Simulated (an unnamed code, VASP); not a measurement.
# Two plane-wave programs on Pd4Pt

File INCAR:

```
PREC = Accurate ; ENCUT = 600
EDIFF = 1E-6 ; ISMEAR = 0
SIGMA = 0.2 ; LREAL = False
LASPH = True ; NELM = 80
ALGO = Normal ; ISIF = 3
LWAVE = False ; LCHARG = False
GGA = PE ; IBRION = 2
NSW = 36 ; EDIFFG = -0.08
```

Contents of KPOINTS:

```
Automatic mesh
0
Gamma
  4 4 4
```

POSCAR

```
Pd4Pt
1.0
   -3.0171275900      3.0171275900      2.4245410100
    3.0171275900     -3.0171275900      2.4245410100
    3.0171275900      3.0171275900     -2.4245410100
Pd Pt
4 1
Direct
    0.0000000000      0.2376094200      0.2376094200
    0.0000000000      0.7623905800      0.7623905800
    0.2376094200      0.0000000000      0.2376094200
    0.7623905800      0.0000000000      0.7623905800
    0.5000000000      0.5000000000      0.0000000000
```

Input for the unnamed code:

```yaml
crystal:
  lattice:
    - [-3.01712759, 3.01712759, 2.42454101]
    - [3.01712759, -3.01712759, 2.42454101]
    - [3.01712759, 3.01712759, -2.42454101]
  atoms:
    - { symbol: Pd, position: [0.0, 0.23760942, 0.23760942] }
    - { symbol: Pd, position: [0.0, 0.76239058, 0.76239058] }
    - { symbol: Pd, position: [0.23760942, 0.0, 0.23760942] }
    - { symbol: Pd, position: [0.76239058, 0.0, 0.76239058] }
    - { symbol: Pt, position: [0.5, 0.5, 0.0] }
basis:
  ecutwfc: 420
kpoints:
  mp_grid: { grid: [4, 4, 4] }
hamiltonian:
  xc: pbe
scf:
  occupations: { method: gaussian, width: 0.2 }
  lower_state_search: "off"
output:
  forces: true
  stress: true
  eigenvalues: true
relax:
  adjacent_minimum: "off"
  f_tol: 0.08
  max_steps: 16
  cell: { stress_tol: 0.8 }
```

Alike in both runs: task relaxation of cell and atoms; functional PBE; k mesh 4 × 4 × 4; occupations gaussian, width 0.2 eV; no spin polarisation.

|  | VASP | unnamed code |
| --- | --- | --- |
| version | VASP 6.6.1 | unnamed code |
| potentials or method | VASP PAW PBE potentials, release 64 (Pd, Pt) | scalar-relativistic, plane waves, PAW |
| plane-wave cutoff (eV) | 600 | 420 |
| valence electrons in the cell | 50 | 90 |

The unnamed code gave:

* gap on the k mesh at the Fermi level, each at its own relaxed structure (eV): none
* relaxed volume (Å³/atom): 16.44
* relaxed length of the cell vector where the two differ most in proportion (Å): 4.976

Question: What did VASP give for the same quantities?

Answer: gap on the k mesh at the Fermi level, each at its own relaxed structure (eV): none; relaxed volume (Å³/atom): 16.39; relaxed length of the cell vector where the two differ most in proportion (Å): 4.966.

A gap of «none» marks a metal or a gap that the smearing closes. VASP's potentials hold 50 valence electrons a cell and the unnamed code's 90, so a difference there can come from the potentials and not from the codes.

The k mesh is coarse, so the values compare programs but aren't converged. Neither program's run includes spin-orbit coupling.

Cost of the runs:

- unnamed code: 21 s of wall time on 1 thread of an Intel Xeon Platinum 8488C (Sapphire Rapids), started by `dft run input.yaml --threads 1 --pin off --max-ram 2560MiB --backend cpu --events-out ev --progress --plain --runs-dir out`.

Each run was timed once on a host shared with other jobs, which can slow it. The unnamed code's time covers its whole relaxation, of 8 steps. The unnamed code was a development build. These times show the scale of the cost.
